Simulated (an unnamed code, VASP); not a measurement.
**Two plane-wave programs on Ti2SiHgS4**

```xyz
8
Lattice="0.0000 5.4407 0.0000 5.4407 0.0000 0.0000 2.7203 2.7203 -5.2263" Properties=species:S:1:pos:R:3 pbc="T T T"
S     4.1779    4.1779   -3.8455
S     1.4576    3.9831   -1.3808
S     6.7034    6.7034   -3.8455
S     3.9831    1.4576   -1.3808
Si    2.7203    2.7203    0.0000
Hg    0.0000    0.0000    0.0000
Ti    2.7203    5.4407   -2.6132
Ti    5.4407    2.7203   -2.6132
```

Alike in both runs: task single point; functional r2SCAN; k mesh 5 × 5 × 5; occupations tetrahedron; collinear spin.

|  | VASP | unnamed code |
| --- | --- | --- |
| version | VASP 6.6.1 | unnamed code |
| potentials or method | VASP PAW PBE potentials, release 64 (S, Si, Hg, Ti_sv) | PAW plane waves |
| plane-wave cutoff (eV) | 520 | 500 |
| valence electrons in the cell | 64 | 72 |

The unnamed code gave:

```
pressure (GPa)                                                : 11.7
traceless stress, the component that is largest in VASP (GPa) : -0.05
rms of the force components (eV/Å)                            : 0.407
net moment per atom (μB)                                      : 0.38
size of the moment on the site where the two differ most (μB) : 0.94
```

**Question.** What did VASP give for the same quantities?

**Answer.** Pressure (GPa): 10.2; traceless stress, the component that is largest in VASP (GPa): 1.71; rms of the force components (eV/Å): 0.437; net moment per atom (μB): 0.00; size of the moment on the site where the two differ most (μB): 0.01.

The net moments are unlike, so the other rows may belong to different states. VASP's potentials were made for PBE, not for r2SCAN. Site moments also hang on the region over which each program counts them. Atom by atom the forces differ by 0.154 eV/Å (rms over components). VASP's potentials hold 64 valence electrons a cell and the unnamed code's 72, so a difference there can come from the potentials and not from the codes. The unnamed code's warnings: band table not solved further, product built on unsolved table, stability check not made, structure snapped to symmetry, tetrahedron derivatives may miss energy slope.

Neither program's run includes spin-orbit coupling.
